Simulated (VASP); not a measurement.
# Ta3Bi2I3: single point with PBE

Crystal: Ta3Bi2I3.

```
Ta Bi I
1.0
     7.27882    0.00000    0.00000
    -3.63941    6.30365    0.00000
     0.00000    0.00000    4.74405
Ta Bi I
3 2 3
Direct
  0.58018 0.79009 0.00000
  0.20991 0.79009 0.00000
  0.20991 0.41982 0.00000
  0.00000 0.00000 0.50000
  0.66667 0.33333 0.00000
  0.01541 0.50770 0.50000
  0.49230 0.50770 0.50000
  0.49230 0.98459 0.50000
```

The cell was generated, and may not be a known phase.

| Item | Value |
| --- | --- |
| Program | VASP 6.6.1 |
| Task | single point |
| Functional | PBE |
| Potentials or basis | VASP PAW PBE potentials, release 64 (Ta_pv, Bi_d, I) |
| Cutoff | 500 eV |
| k mesh | 2 × 2 × 2 |
| Occupations | gaussian, width 0.15 eV |
| Spin | no spin polarisation |

The pressure is -0.1 GPa. The largest force is 0.078 eV/Å and the band gap on the k mesh is zero (bands 42 and 43 overlap by 0.44 eV).

Forces in eV/Å, atoms in the order of the input:
```
Ta  -0.063 -0.036  0.000
Ta   0.063 -0.036  0.000
Ta   0.000  0.073  0.000
Bi   0.000  0.000  0.000
Bi   0.000  0.000  0.000
I   -0.068 -0.039  0.000
I    0.068 -0.039  0.000
I    0.000  0.078  0.000
```

Stress tensor (GPa, compression positive):
```
-0.20  0.00  0.00
 0.00 -0.20  0.00
 0.00  0.00  0.04
```

Levels at points of the mesh, in eV from the Fermi level:
```
           k point  band 38  band 39  band 40  band 41  band 42  band 43  band 44  band 45
(0.00, 0.00, 0.00)    -1.81    -1.09    -1.09    -0.35     0.35     0.35     0.64     0.78
(0.50, 0.00, 0.00)    -1.78    -1.32    -1.28    -0.35    -0.18    -0.10     0.06     0.34
(0.00, 0.00, 0.50)    -1.26    -1.00    -0.47    -0.47     0.20     0.20     1.11     1.11
(0.50, 0.00, 0.50)    -1.41    -1.00    -0.52    -0.33    -0.02     0.24     0.31     0.44
```

Run time: 85 s on 1 thread of Intel(R) Xeon(R) Processor (Emerald Rapids), on a shared host, peak memory 0.32 GiB.

Caveat: the k points lie up to 0.66 Å⁻¹ apart; spin-orbit coupling is left out, which moves the levels of the heavy elements.
